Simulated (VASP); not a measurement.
Wanted: the native input for a VASP 6.6.1 run.

```
Task                   : electric field gradients
Functional             : PBE
Potentials or basis    : VASP PAW PBE potentials, release 64 (Zr_sv, N)
Cutoff                 : 520 eV
k mesh                 : 9 × 9 × 9
Occupations            : fermi-dirac, width 0.01 eV
Spin                   : no spin polarisation
Dipole correction      : no
Further INCAR settings : ALGO = Normal; EDIFF = 1e-08; NBANDS = 16
```

The structure of ZrN lies in POSCAR:

```
ZrN
1.0
    0.0000000000      2.2617247222      2.3299146000
    2.2617247222      0.0000000000      2.3299146000
    2.2617247222      2.2617247222      0.0000000000
Zr N
1 1
Direct
    0.0000000000      0.0000000000      0.0000000000
    0.5000000000      0.5000000000      0.5000000000
```

This cell differs from its parent crystal: z stretched by +2 % at fixed volume.

The input as run:

INCAR

```
PREC = Accurate
ENCUT = 520
EDIFF = 1E-8
ISMEAR = -1
SIGMA = 0.01
LREAL = F
LASPH = T
NELM = 120
ALGO = Normal
ISIF = 2
LWAVE = F
LCHARG = F
GGA = PE
LEFG = T
NBANDS = 16
GGA_COMPAT = F
```

KPOINTS

```
Automatic mesh
0
Gamma
  9 9 9
```

Potentials or basis: VASP PAW PBE potentials, release 64 (Zr_sv, N).

Run with:

```console
$ cat potpaw_PBE.64/Zr_sv/POTCAR potpaw_PBE.64/N/POTCAR > POTCAR
$ mpirun -np 1 vasp_std > vasp.out
```

It gave:

```yaml
Pressure: 5.2 GPa
Band_gap_on_the_k_mesh: zero (an odd number of electrons rules out a gap without spin polarisation)
Largest_electric_field_gradient_by_atom: Zr +53.3; N +10.4 V/Å²
```

Caveat: the stress differs along the axes, from -3 to 9 GPa; without QUAD_EFG the Cq values of the log hold for a quadrupole moment of 1 mb, not for the nuclei; an odd number of electrons without spin polarisation forces a metal; a magnetic or distorted state may lie lower.

Run time: 35 s on 1 thread of AMD EPYC 7R43 64-Core Processor (Zen 3), with other jobs on the host, peak memory 0.12 GiB.
